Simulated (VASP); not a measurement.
Wanted: the native input for a VASP 6.6.1 run.

```yaml
Task: single point
Functional: PBE
Potentials_or_basis: VASP PAW PBE potentials, release 64 (Ti_sv, Co)
Cutoff: 520 eV
k_mesh: 3 × 3 × 3
Occupations: gaussian, width 0.1 eV
Spin: collinear spin, ferromagnetic start
Starting_moments: "[0.0, 0.0, 3.0, 3.0, 3.0, 3.0, 3.0, 3.0] μB"
Dipole_correction: no
Further_INCAR_settings: ALGO = Normal; EDIFF = 1e-06; NBANDS = 53; ISYM = 0
```

The structure of TiCo3 lies in POSCAR:

```
TiCo3
1.0
    5.0477985339     -0.0284364576     -0.0006557988
    0.0210453956      3.6814560285     -0.0451162862
   -0.0006489926      0.0615206814      5.0490041945
Ti Co
2 6
Direct
    0.1973305931      0.3320596794     -0.1389634453
    0.6973258452      0.3320586029      0.3610836970
    0.9473454123      0.8320439663      1.1110795160
    0.4473424845      0.8320666082      0.1110390988
    0.1973244067      0.3321145701      0.3610303647
    0.6973197048      0.3320486757      0.8610984299
    0.4473272282      0.8320495979      0.6110325342
    0.9473228105      0.8320628541      0.6110944536
```

One way to write it, as run:

INCAR

```
PREC = Accurate
ENCUT = 520
EDIFF = 1E-6
ISMEAR = 0
SIGMA = 0.1
LREAL = F
LASPH = T
NELM = 200
ALGO = Normal
ISIF = 2
LWAVE = F
LCHARG = T
ISPIN = 2
MAGMOM = 0 0 3 3 3 3 3 3
LORBIT = 11
LMAXMIX = 4
GGA = PE
LELF = T
LVHAR = T
ISYM = 0
NBANDS = 53
GGA_COMPAT = F
```

KPOINTS

```
regular mesh
0
Gamma
  3 3 3
```

Potentials or basis: VASP PAW PBE potentials, release 64 (Ti_sv, Co).

Command:

```bash
$ cat potpaw_PBE.64/Ti_sv/POTCAR potpaw_PBE.64/Co/POTCAR > POTCAR
$ mpirun -np 1 vasp_std > vasp.out
```

Results of the run:

- Pressure: -0.4 GPa
- Net moment: 5.57 μB per cell
- Site moments: Ti -0.43; Co +1.16, +1.03 (each value once) μB
- Valence electrons inside the program's atomic spheres: Ti 10.38; Co 8.29, 8.31 (each value once)

Caveat: the k points lie up to 0.57 Å⁻¹ apart.

Run time: 3 min on 1 thread of Oxide Virtual Turin-like Processor, on a shared host, peak memory 0.25 GiB.
